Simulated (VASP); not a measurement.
# Te: single point with PBE+D3(BJ)

The system is Te.

```
Te
1.0
     4.31812    0.00000    0.00000
    -2.15906    3.73960    0.00000
     0.00000    0.00000    5.96672
Te
3
Direct
  0.28468 0.00000 0.16667
  0.00000 0.28468 0.83333
  0.71532 0.71532 0.50000
```

| Property | Result |
| --- | --- |
| Program | VASP 6.6.1 |
| Task | single point |
| Functional | PBE |
| Dispersion | D3(BJ) |
| Potentials or basis | VASP PAW PBE potentials, release 64 (Te) |
| Cutoff | 520 eV |
| k mesh | 12 × 12 × 8 |
| Occupations | gaussian, width 0.1 eV |
| Spin | no spin polarisation |

* Pressure: 0.0 GPa
* Largest force: 0.012 eV/Å
* Dispersion energy per atom: -0.456 eV

Forces in eV/Å, atoms in the order of the input:
```
Te   0.012  0.000  0.000
Te  -0.006  0.011  0.000
Te  -0.006 -0.011  0.000
```

Levels at points of the mesh, in eV from the Fermi level:
```csv
k point,band 7,band 8,band 9,band 10,band 11,band 12
"(0.00, 0.00, 0.00)",-1.81,-1.81,-1.18,0.95,0.95,1.65
"(0.50, 0.00, 0.00)",-3.91,-0.87,-0.76,0.53,0.55,2.46
"(0.00, 0.00, 0.50)",-1.31,-0.89,-0.89,0.21,0.30,0.30
"(0.50, 0.00, 0.50)",-2.80,-2.54,-0.36,0.33,1.98,2.62
```

Run time: 3.4 min on 1 thread of Oxide Virtual Turin-like Processor, on a shared host, peak memory 0.28 GiB.

Caveat: spin-orbit coupling is left out, which moves the levels of the heavy elements; pairwise dispersion overbinds metals, which lowers pressure and volume.
